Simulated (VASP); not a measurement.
# TiO2 in VASP: single point with PBEsol

Aim: the single point of TiO2 with PBEsol.

Everything below comes from runs of VASP 6.6.1. Logs are shortened: lines on timing, memory, paths and dates and some standing lists are left out, and cuts for length are marked.

### Step 1. The cell of the first run

The cell holds a slab with vacuum, 24 atoms: a = 6.493 Å, b = 2.939 Å, c = 28.502 Å, α = 90.00°, β = 90.00°, γ = 90.00°.

### Step 2. Single point, PBEsol

Input file INCAR:

```
SYSTEM = TiO2
ALGO = Normal ; DIPOL = 0.5 0.5 0.500
EDIFF = 1E-6 ; ENCUT = 520
GGA = PS ; GGA_COMPAT = .False.
IDIPOL = 3 ; ISIF = 2
ISMEAR = 0 ; LASPH = .True.
LCHARG = .True. ; LDIPOL = .True.
LELF = .True. ; LREAL = .False.
LVACPOTAV = .True. ; LVHAR = .True.
LWAVE = .False. ; NBANDS = 114
NELM = 120 ; NELMDL = -8
PREC = Accurate ; SIGMA = 0.05
```

Input file KPOINTS:

```
k-points
0
Gamma
  2 4 1
  0 0 0
```

Input file POSCAR:

```
TiO2
1.0
    6.4930201410      0.0000000000      0.0000000000
    0.0000000000      2.9392926010      0.0000000000
    0.0000000000      0.0000000000     28.5021017120
O Ti
16 8
Direct
    1.0000000000      0.0000000000      0.2806810558
    0.5000000000      0.0000000000      0.3978269676
    0.6886890333      0.5000000000      0.3225257303
    1.0000000000      0.0000000000      0.3702002038
    0.3113109667      0.5000000000      0.3225257303
    1.0000000000      0.0000000000      0.5122069305
    0.1969120506      0.5000000000      0.4413144991
    0.5000000000      0.0000000000      0.4877928198
    0.8030879494      0.5000000000      0.4413144991
    0.5000000000      0.0000000000      0.6297997006
    0.6969122814      0.5000000000      0.5586854760
    1.0000000000      0.0000000000      0.6021727481
    0.3030877186      0.5000000000      0.5586854760
    0.1886890055      0.5000000000      0.6774739747
    0.5000000000      0.0000000000      0.7193189442
    0.8113109945      0.5000000000      0.6774739747
    0.5000000000      0.0000000000      0.3351055201
    1.0000000000      0.5000000000      0.3179420377
    1.0000000000      0.0000000000      0.4336154814
    0.5000000000      0.5000000000      0.4479188426
    0.5000000000      0.0000000000      0.5663843630
    1.0000000000      0.5000000000      0.5520808933
    1.0000000000      0.0000000000      0.6648940598
    0.5000000000      0.5000000000      0.6820579729
```

Potentials or basis: VASP PAW PBE potentials, release 64 (O, Ti_sv).

Launch:

```sh
cat potpaw_PBE.64/O/POTCAR potpaw_PBE.64/Ti_sv/POTCAR > POTCAR
mpirun -np 1 vasp_std > vasp.out
```

OUTCAR:

```text
SYSTEM = TiO2
   EDIFF = 1E-6
   ENCUT = 520
   GGA = PS
   ISIF = 2
   ISMEAR = 0
   LASPH = .True.
   LREAL = .False.
   NELM = 120
   NELMDL = -8
   PREC = Accurate

 ion  position               nearest neighbor table
   1  0.000  0.000  0.281-  18 1.81  18 1.81
   2  0.500  0.000  0.398-  17 1.79  20 2.05  20 2.05
   3  0.689  0.500  0.323-  17 1.95  17 1.95  18 2.03
   4  0.000  0.000  0.370-  19 1.81  18 2.09  18 2.09
   5  0.311  0.500  0.323-  17 1.95  17 1.95  18 2.03
   6  0.000  0.000  0.512-  22 1.86  22 1.86  19 2.24
   7  0.197  0.500  0.441-  19 1.96  19 1.96  20 1.98
   8  0.500  0.000  0.488-  20 1.86  20 1.86  21 2.24
   9  0.803  0.500  0.441-  19 1.96  19 1.96  20 1.98
  10  0.500  0.000  0.630-  21 1.81  24 2.09  24 2.09
  11  0.697  0.500  0.559-  21 1.96  21 1.96  22 1.98
  12  0.000  0.000  0.602-  23 1.79  22 2.05  22 2.05
  13  0.303  0.500  0.559-  21 1.96  21 1.96  22 1.98
  14  0.189  0.500  0.677-  23 1.95  23 1.95  24 2.03
  15  0.500  0.000  0.719-  24 1.81  24 1.81
  16  0.811  0.500  0.677-  23 1.95  23 1.95  24 2.03
  17  0.500  0.000  0.335-   2 1.79   3 1.95   5 1.95   3 1.95   5 1.95
  18  0.000  0.500  0.318-   1 1.81   1 1.81   5 2.03   3 2.03   4 2.09   4 2.09
  19  0.000  0.000  0.434-   4 1.81   7 1.96   9 1.96   7 1.96   9 1.96   6 2.24
  20  0.500  0.500  0.448-   8 1.86   8 1.86   9 1.98   7 1.98   2 2.05   2 2.05
  21  0.500  0.000  0.566-  10 1.81  11 1.96  13 1.96  11 1.96  13 1.96   8 2.24
  22  0.000  0.500  0.552-   6 1.86   6 1.86  13 1.98  11 1.98  12 2.05  12 2.05
  23  0.000  0.000  0.665-  12 1.79  14 1.95  16 1.95  14 1.95  16 1.95
  24  0.500  0.500  0.682-  15 1.81  15 1.81  16 2.03  14 2.03  10 2.09  10 2.09

  LATTYP: Found a simple orthorhombic cell.
 ALAT       =     2.9392926010
 B/A-ratio  =     2.2090417738
 C/A-ratio  =     9.6969256148

  Lattice vectors:

 A1 = (   0.0000000000,  -2.9392926010,   0.0000000000)
 A2 = (   6.4930201410,   0.0000000000,   0.0000000000)
 A3 = (   0.0000000000,   0.0000000000,  28.5021017120)

Analysis of symmetry for initial positions (statically):
=====================================================================
 Subroutine PRICEL returns:
 Original cell was already a primitive cell.

 Routine SETGRP: Setting up the symmetry group for a
 simple orthorhombic supercell.

 Subroutine GETGRP returns: Found  8 space group operations
 (whereof  4 operations were pure point group operations)
 out of a pool of  8 trial point group operations.

The static configuration has the point symmetry C_2v.
 The point group associated with its full space group is D_2h.

[... 146 lines left out ...]
   POTIM  = 0.5000    time-step for ionic-motion
   TEBEG  =    0.0;   TEEND  =   0.0 temperature during run
   PSTRESS=    0.0 pullay stress
   NELECT =     192.0000    total number of electrons
   NUPDOWN=      -1.0000    fix difference up-down
   EMIN   =  10.00;   EMAX   =-10.00  energy-range for DOS
   EFERMI =   0.00;   METHOD = LEGACY
   ISMEAR =     0;   SIGMA  =   0.05  broadening in eV -4-tet -1-fermi 0-gaus
   EFERMI_NEDOS =   21; number of points for ismear=-14 and -15
   IALGO  =     38    algorithm
   IMIX   =      4    mixing-type and parameters
     AMIX     =   0.40;   BMIX     =  1.00
     AMIX_MAG =   1.60;   BMIX_MAG =  1.00
  volume/ion in A,a.u.               =      22.66       152.95
  Fermi-wavevector in a.u.,A,eV,Ry     =   1.156964  2.186344 18.212284  1.338565
  Thomas-Fermi vector in A             =   2.293579
   LORBIT       =      0    0 simple, 1 ext, 2 COOP (PROOUT), +10 PAW based schemes
   GGA     = PS    functional components
   LHFCALC =     F    Hartree Fock is set to
   AEXX    =    0.0000 exact exchange contribution
   IVDW    =     0    specifies the selected vdW correction
   LEPSILON=     F    determine dielectric tensor
   LRPA    =     F    only Hartree local field effects (RPA)
 non-spin polarized calculation
 Gauss-broadening in eV      SIGMA  =   0.05
  energy-cutoff  :      520.00
  volume of cell :      543.96
 maximum number of plane-waves:     14732
   NGX = 25   NGY = 11   NGZ =105

 number of electron     191.9999935 magnetization

 dipolmoment           0.000000      0.000000      0.000395 electrons x Angstroem

 Free energy of the ion-electron system (eV)
  ---------------------------------------------------
  ext. energy  EPLUGINS =         0.00000000
  ---------------------------------------------------
  free energy    TOTEN  =      -223.04867956 eV

  energy without entropy =     -223.04867956  energy(sigma->0) =     -223.04867956

 E-fermi :  -1.5377     XC(G=0):  -5.7953

 val. band max:       -1.8546753502   @ k =   0.0000   0.0000   0.0000
 cond. band min:       0.2068146637   @ k =   0.0000   0.0000   0.0000
 fundamental gap:      2.0614900140
 Fermi energy:        -1.5376681937

 k-point     1 :       0.0000    0.0000    0.0000
  band No.  band energies     occupation
      1     -58.4538      2.00000
      2     -58.4531      2.00000
      3     -58.3185      2.00000
      4     -58.3157      2.00000
      5     -58.1654      2.00000
      6     -58.1642      2.00000
[... 655 lines left out ...]
    107       1.5047      0.00000
    108       1.5074      0.00000
 [bands above 108 left out]

------------------------ aborting loop because EDIFF is reached ----------------------------------------

  FORCE on cell =-STRESS in cart. coord.  units (eV):
  Direction    XX          YY          ZZ          XY          YZ          ZX
  --------------------------------------------------------------------------------------
  -------------------------------------------------------------------------------------
  Total       -4.7107359     -1.8307099      0.9637383      0.0000000      0.0000000      0.0000000
  in kB      -13.8749966     -5.3921711      2.8385939      0.0000000      0.0000000      0.0000000
  external PRESSURE =      -5.4761913 kB  Pullay stress =       0.0000000 kB

 VOLUME and BASIS-vectors are now :
 -----------------------------------------------------------------------------
  energy-cutoff  :      520.00
  volume of cell :      543.96
      direct lattice vectors                 reciprocal lattice vectors
     6.493020141  0.000000000  0.000000000     0.154011535  0.000000000  0.000000000
     0.000000000  2.939292601  0.000000000     0.000000000  0.340217915  0.000000000
     0.000000000  0.000000000 28.502101712     0.000000000  0.000000000  0.035085132

 POSITION                                       TOTAL-FORCE (eV/Angst)
 -----------------------------------------------------------------------------------
      0.00000      0.00000      8.00000        -0.000000      0.000000     -0.125732
      3.24651      0.00000     11.33890        -0.000000      0.000000      0.049559
      4.47167      1.46965      9.19266         0.045902      0.000000     -0.011985
      0.00000      0.00000     10.55148        -0.000000      0.000000     -0.041424
      2.02135      1.46965      9.19266        -0.045902      0.000000     -0.011985
      0.00000      0.00000     14.59897        -0.000000      0.000000     -0.078121
[... 16 lines left out ...]
      0.00000      0.00000     18.95088        -0.000000      0.000000      0.053495
      3.24651      1.46965     19.44009        -0.000000      0.000000     -0.073241
 -----------------------------------------------------------------------------------
    total drift:                                0.000000     -0.000000      0.141603

  FREE ENERGIE OF THE ION-ELECTRON SYSTEM (eV)
  ---------------------------------------------------
  free  energy   TOTEN  =      -223.0486795625 eV

  energy  without entropy=     -223.0486795625  energy(sigma->0) =     -223.04867956

 vacuum level on the upper side and lower side of the slab         5.553         5.549
```

OSZICAR:

```text
N       E                     dE             d eps       ncg     rms          rms(c)
DAV:   1     0.291468897519E+04    0.29147E+04   -0.97541E+04  1448   0.172E+03
DAV:   2     0.286032399018E+03   -0.26287E+04   -0.25239E+04  1578   0.536E+02
DAV:   3    -0.236069707454E+03   -0.52210E+03   -0.51342E+03  1692   0.231E+02
DAV:   4    -0.283773970979E+03   -0.47704E+02   -0.47649E+02  2032   0.698E+01
[... 23 lines left out ...]
DAV:  28    -0.223048666287E+03   -0.16110E-04   -0.47821E-07   888   0.194E-03    0.634E-04
DAV:  29    -0.223048674469E+03   -0.81824E-05   -0.26280E-07   838   0.130E-03    0.527E-04
DAV:  30    -0.223048677722E+03   -0.32535E-05   -0.14642E-07   808   0.115E-03    0.174E-04
DAV:  31    -0.223048679335E+03   -0.16128E-05   -0.93084E-08   796   0.685E-04    0.160E-04
DAV:  32    -0.223048679562E+03   -0.22726E-06   -0.34031E-08   792   0.502E-04
   1 F= -.22304868E+03 E0= -.22304868E+03  d E =-.122967E-19
```

stdout:

```text
POSCAR found type information on POSCAR O Ti
 POSCAR found :  2 types and      24 ions
 scaLAPACK will be used
 -----------------------------------------------------------------------------
[... 34 lines left out ...]
|     Did not find any points to average over, which means that no vacuum     |
|     field-free region was found. Please increase the size of  your cell     |
|     in the dimension of the dipole correction to obtain accurate            |
|     workfunction values.                                                    |
|                                                                             |
 -----------------------------------------------------------------------------
```

Wall time 28 min (1 thread of Oxide Virtual Turin-like, shared host); peak memory 0.62 GiB.

Results:

- Free energy: -223.0487 eV
- Largest force: 0.126 eV/Å
- Band gap on the k mesh: 2.06 eV

Forces in eV/Å, atoms in the order of the input:
```
O    0.000  0.000 -0.126
O    0.000  0.000  0.050
O    0.046  0.000 -0.012
O    0.000  0.000 -0.041
O   -0.046  0.000 -0.012
O    0.000  0.000 -0.078
O    0.021  0.000  0.000
O    0.000  0.000  0.078
O   -0.021  0.000  0.000
O    0.000  0.000  0.041
O    0.021  0.000  0.000
O    0.000  0.000 -0.050
O   -0.021  0.000  0.000
O    0.046  0.000  0.012
O    0.000  0.000  0.126
O   -0.046  0.000  0.012
Ti   0.000  0.000 -0.053
Ti   0.000  0.000  0.073
Ti   0.000  0.000  0.058
Ti   0.000  0.000 -0.025
Ti   0.000  0.000 -0.058
Ti   0.000  0.000  0.025
Ti   0.000  0.000  0.053
Ti   0.000  0.000 -0.073
```

Levels at points of the mesh, in eV from the valence-band top:
```tsv
k point	band 93	band 94	band 95	band 96	band 97	band 98	band 99	band 100
(0.00, 0.00, 0.00)	-0.41	-0.38	-0.22	0.00	2.06	2.10	2.20	2.21
(0.50, 0.00, 0.00)	-0.69	-0.69	-0.59	-0.59	2.56	2.56	2.64	2.64
(0.00, 0.50, 0.00)	-1.05	-1.02	-0.96	-0.81	2.36	2.78	2.80	2.99
(0.50, 0.50, 0.00)	-0.98	-0.98	-0.85	-0.85	2.16	2.16	2.48	2.49
```

Caveat: the k points lie up to 0.53 Å⁻¹ apart; the PAW data sets were made with another functional, which shifts forces and pressure a little.
